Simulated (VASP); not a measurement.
A run of VASP 6.6.1 is set up as follows.

INCAR

```
PREC = Accurate
ENCUT = 500
EDIFF = 1E-6
ISMEAR = 0
SIGMA = 0.02
LREAL = False
LASPH = True
NELM = 120
ALGO = Normal
ISIF = 2
LWAVE = False
LCHARG = True
GGA = PE
LELF = True
LVHAR = True
NBANDS = 16
GGA_COMPAT = False
```

The input KPOINTS:

```
regular mesh
0
Gamma
  12 8 12
```

POSCAR

```
BP
1.0
    3.1130547812      0.0000000000      0.0000000000
    0.0000000000      4.4025242245      0.0000000000
    0.0000000000      0.0000000000      3.2470656291
B P
2 2
Direct
    0.0000000000     -0.0022227271      0.0000060500
    0.5000000000      0.4977772729      0.5000060500
    0.5000000000      0.2522227271      0.0000060500
    0.0000000000      0.7522227271      0.5000060500
```

Potentials or basis: VASP PAW PBE potentials, release 64 (B, P).

Command:

```sh
$ cat potpaw_PBE.64/B/POTCAR potpaw_PBE.64/P/POTCAR > POTCAR
$ mpirun -np 1 vasp_std > vasp.out
```

Question: Estimate the pressure.

Answer: 9.8 GPa.

Question: What does it give for the band gap on the k mesh?

Answer: 0.61 eV.

Stress tensor (GPa, compression positive):
```
16.43  0.00  0.00
 0.00 13.41  0.00
 0.00  0.00 -0.30
```

Caveat: the stress differs along the axes, from -0 to 16 GPa; semilocal functionals underestimate gaps, and a narrow one can read as zero. A k mesh can miss the band edges.

The PBE single point behind this (4 atoms in its input) took 2.4 min on one MPI rank of Intel Xeon 8259CL. The host was shared with other jobs.
